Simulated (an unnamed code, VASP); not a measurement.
## Two plane-wave programs on Cd3In3O2

```xyz
8
Lattice="3.9671 0.0000 0.0000 0.0000 3.9671 0.0000 0.0000 0.0000 11.4163" Properties=species:S:1:pos:R:3 pbc="T T T"
Cd    1.9835    0.0000    2.9952
Cd    1.9835    1.9835    5.7081
Cd    0.0000    1.9835    8.4210
In    1.9835    0.0000   10.3754
In    0.0000    1.9835    1.0409
In    0.0000    0.0000    5.7081
O     0.0000    0.0000    0.0000
O     1.9835    1.9835    0.0000
```

Alike in both runs: functional PBE; k mesh 4 × 4 × 2; occupations gaussian, width 0.2 eV; no spin polarisation.

The unnamed code relaxed the structure, and its values are those at the end. VASP's run is a single point on that final structure, the one shown.

```csv
,VASP,unnamed code
version,VASP 6.6.1,unnamed code
potentials or method,"VASP PAW PBE potentials, release 64 (Cd, In_d, O)","scalar-relativistic, plane waves, PAW"
plane-wave cutoff (eV),520,420
valence electrons in the cell,87,111
```

The unnamed code gave:

- gap on the k mesh at the Fermi level (eV): none
- pressure (GPa): 0.2
- rms of the force components (eV/Å): 0.010

Task: Estimate VASP's values.

Result: gap on the k mesh at the Fermi level (eV): none; pressure (GPa): 0.4; rms of the force components (eV/Å): 0.020.

A gap of «none» marks a metal or a gap that the smearing closes. The functional is the same, so the differences come from potentials, cutoffs and numerics. VASP's potentials hold 87 valence electrons a cell and the unnamed code's 111, so a difference there can come from the potentials and not from the codes.

The k mesh is coarse, so the values compare programs but aren't converged.

How long it took:

- unnamed code: 68 s of wall time on 1 thread of an Intel Xeon 6975P-C (Granite Rapids), started by `dft run input.yaml --threads 1 --pin off --max-ram 2560MiB --backend cpu --events-out ev --progress --plain --runs-dir out`.

Each run was timed once on a shared host, so it is rough. The unnamed code's time covers its whole relaxation, of 11 steps. The unnamed code was a development build.
